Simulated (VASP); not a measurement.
Runs of VASP 6.6.1 on Ni. The structure is that of space group Pm-3m (No. 221), or close to it. The cells are those of the table. This isn't the form of Ni at room conditions, which is fcc.

| cell | k mesh | gap on the mesh (eV) | pressure (GPa) | moment (μB) |
| --- | --- | --- | --- | --- |
| a = 2.305 Å, 1 atom | 22 × 22 × 22 | none | 0.1 | 0.83 |
| a = 2.394 Å, 1 atom | 15 × 15 × 15 | none | (a) | 0.85 |
| a = 2.365 Å, 1 atom | 15 × 15 × 15 | none | -10.0 | 0.84 |
| a = 2.242 Å, 1 atom | 15 × 15 × 15 | none | 14.9 | 0.67 |
| a = 2.305 Å, 1 atom | 15 × 15 × 15 | none | (c) | 0.83 |
| a = 2.305 Å, 1 atom | 14 × 14 × 14 | none | 0.1 | 0.85 |
| a = 2.209 Å, 1 atom | 15 × 15 × 15 | none | (b) | 0.47 |
| a = 2.274 Å, 1 atom | 15 × 15 × 15 | none | 7.1 | 0.80 |
| a = 2.336 Å, 1 atom | 15 × 15 × 15 | none | -5.5 | 0.84 |

Alike in all rows: task single point; level r2SCAN; potentials or basis VASP PAW PBE potentials, release 64 (Ni); spin collinear, ferromagnetic start; cutoff (eV) 520; smearing fermi-dirac 0.05 eV.

Task: Estimate the missing entries.

Result: (a) -13.5; (b) 24.7; (c) 0.2.

Caveats: the PAW data sets were made with another functional, which shifts forces and pressure a little; the cell stands under tension (at least some runs); the cell stands under pressure (at least some runs).

A gap of «none» marks levels without a gap at the run's occupations.

Cost: 9 timed runs behind this (r2SCAN single point) needed 74 s to 5.4 min of wall time each (median 2.2 min), on one MPI rank of AMD EPYC 9R45 (Zen 5). Launch command: `mpirun -np 1 vasp_std > vasp.out`. The hosts were shared, so the times are rough.
